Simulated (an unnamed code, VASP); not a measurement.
## One calculation of CoSi2, two programs

```
CELL_PARAMETERS angstrom
0.00000 2.68018 2.68018
2.68018 0.00000 2.68018
2.68018 2.68018 0.00000
ATOMIC_POSITIONS crystal
Co 0.98439 0.01561 0.98439
Si 0.28168 0.21832 0.25108
Si 0.75108 0.74892 0.78168
```

Change from the starting cell: mode 4 frozen in at -0.082 Å and mode 8 at -0.088 Å (largest displacements).

Alike in both runs: task single point; functional PBE; k mesh 12 × 12 × 12; occupations gaussian, width 0.15 eV; no spin polarisation.

|  | VASP | unnamed code |
| --- | --- | --- |
| version | VASP 6.6.1 | unnamed code |
| potentials or method | VASP PAW PBE potentials, release 64 (Co, Si) | scalar-relativistic, plane waves, PAW |
| plane-wave cutoff (eV) | 520 | 520 |
| valence electrons in the cell | 17 | 25 |

VASP gave:

* gap on the k mesh at the Fermi level (eV): none
* pressure (GPa): 3.2
* traceless stress, the component that is largest in VASP (GPa): 6.28
* rms of the force components (eV/Å): 0.980

Q: What did the unnamed code give for the same quantities?

A: gap on the k mesh at the Fermi level (eV): none; pressure (GPa): 3.5; traceless stress, the component that is largest in VASP (GPa): 6.27; rms of the force components (eV/Å): 0.975.

Atom by atom the forces differ by 0.006 eV/Å (rms over components). A gap of «none» marks a metal or a gap that the smearing closes. VASP's potentials hold 17 valence electrons a cell and the unnamed code's 25, so a difference there can come from the potentials and not from the codes.

Cost of the runs:

|  | VASP | unnamed code |
| --- | --- | --- |
| wall time | not given | 37 s |
| run on | 1 core | 2 threads |
| processor | AMD EPYC 7R13 (Zen 3) | Arm Neoverse N1 |
| launch command | `mpirun -np 1 vasp_std > vasp.out` | `dft run input.yaml --threads 2 --pin off --max-ram 4096MiB --backend cpu --events-out ev --progress --plain --runs-dir out` |

Each time is that of a single run on a shared host, so it is rough. A time includes anything else that the run computed. The unnamed code was a development build. These times show the scale of the cost.
